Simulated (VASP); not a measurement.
# PbS: single point with LDA

Crystal: PbS.

```
Pb S
1.0
     3.36137    0.00000    0.00000
     0.00000    3.36137    0.00000
     0.00000    0.00000    3.94595
Pb S
1 1
Direct
  0.00000 0.00000 0.00000
  0.50000 0.50000 0.50000
```

This cell differs from its parent crystal: strain -0.080 along x and y, +0.080 along z.

```json
{"Program": "VASP 6.6.1", "Task": "single point", "Functional": "LDA", "Potentials or basis": "VASP PAW LDA potentials, release 64 (Pb_d, S)", "Cutoff": "520 eV", "k mesh": "14 × 14 × 14", "Occupations": "gaussian, width 0.15 eV", "Spin": "no spin polarisation", "Dipole correction": "no", "Further INCAR settings": "ALGO = Normal; EDIFF = 1e-06; NBANDS = 17"}
```

```
Pressure               : 0.3 GPa
Band gap on the k mesh : zero (bands 10 and 11 overlap by 1.71 eV)
```

Stress tensor (GPa, compression positive):
```
 4.72  0.00  0.00
 0.00  4.72  0.00
 0.00  0.00 -8.63
```

Levels at points of the mesh, in eV from the Fermi level:
```
           k point  band 8  band 9  band 10  band 11  band 12  band 13
(0.00, 0.00, 0.00)   -3.31   -1.10    -1.10     5.01     6.07     6.34
(0.50, 0.00, 0.00)   -1.42   -0.70    -0.62     0.08     2.27     5.52
(0.50, 0.50, 0.00)   -4.78   -4.78    -1.08     2.92     2.92     5.09
(0.00, 0.00, 0.50)   -0.22   -0.22     0.43     1.34     4.47     4.47
(0.50, 0.00, 0.50)   -5.31   -5.15     0.12     3.96     5.62     7.24
(0.50, 0.50, 0.50)   -2.90   -2.90    -2.39    -1.29    -1.29    -0.02
```

It took 75 s on 1 thread of Intel(R) Xeon(R) 6975P-C (Granite Rapids) (shared host), peak memory 0.31 GiB.

Caveat: the cell differs from its parent crystal (strain -0.080 along x and y, +0.080 along z); the stress differs along the axes, from -9 to 5 GPa; spin-orbit coupling is left out, which moves the levels of the heavy elements.
